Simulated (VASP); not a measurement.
A run of VASP 6.6.1:

File POSCAR:

```
NaH
1.0
    0.0000000000      2.3975122917      2.3975122917
    2.3975122917      0.0000000000      2.3975122917
    2.3975122917      2.3975122917      0.0000000000
Na H
1 1
Direct
    0.0000000000      0.0000000000      0.0000000000
    0.5000000000      0.5000000000      0.5000000000
```

INCAR.step1

```
ALGO = Normal
EDIFF = 1E-5
ENCUT = 520
GGA = PE
ISIF = 2
ISMEAR = 0
LASPH = True
LREAL = False
LWAVE = True
NBANDS = 11
NELM = 80
PREC = Accurate
SIGMA = 0.01
```

File INCAR.step2:

```
ALGO = Normal
EDIFF = 1E-7
ENCUT = 520
GGA = PE
HFSCREEN = 0.2079
ISIF = 2
ISMEAR = 0
ISTART = 1
LASPH = True
LCHARG = True
LELF = True
LHFCALC = True
LREAL = False
LVHAR = True
LWAVE = False
NBANDS = 11
NELM = 80
PREC = Accurate
PRECFOCK = Normal
SIGMA = 0.01
```

File KPOINTS:

```
k-points
0
Gamma
  4 4 4
```

Potentials or basis: VASP PAW PBE potentials, release 64 (Na_pv, H).

Run with:

```console
$ cat potpaw_PBE.64/Na_pv/POTCAR potpaw_PBE.64/H/POTCAR > POTCAR
$ cp INCAR.step1 INCAR
$ mpirun -np 1 vasp_std > vasp.out
$ cp INCAR.step2 INCAR
$ mpirun -np 1 vasp_std > vasp.out
```

Hardware: 1 thread of Intel(R) Xeon(R) Platinum 8488C (Sapphire Rapids), with other jobs on the host.

How long does it take, and how much memory?

Run time: 44 s on 1 thread of Intel(R) Xeon(R) Platinum 8488C (Sapphire Rapids), with other jobs on the host, peak memory 0.24 GiB. Counts: k points 8.
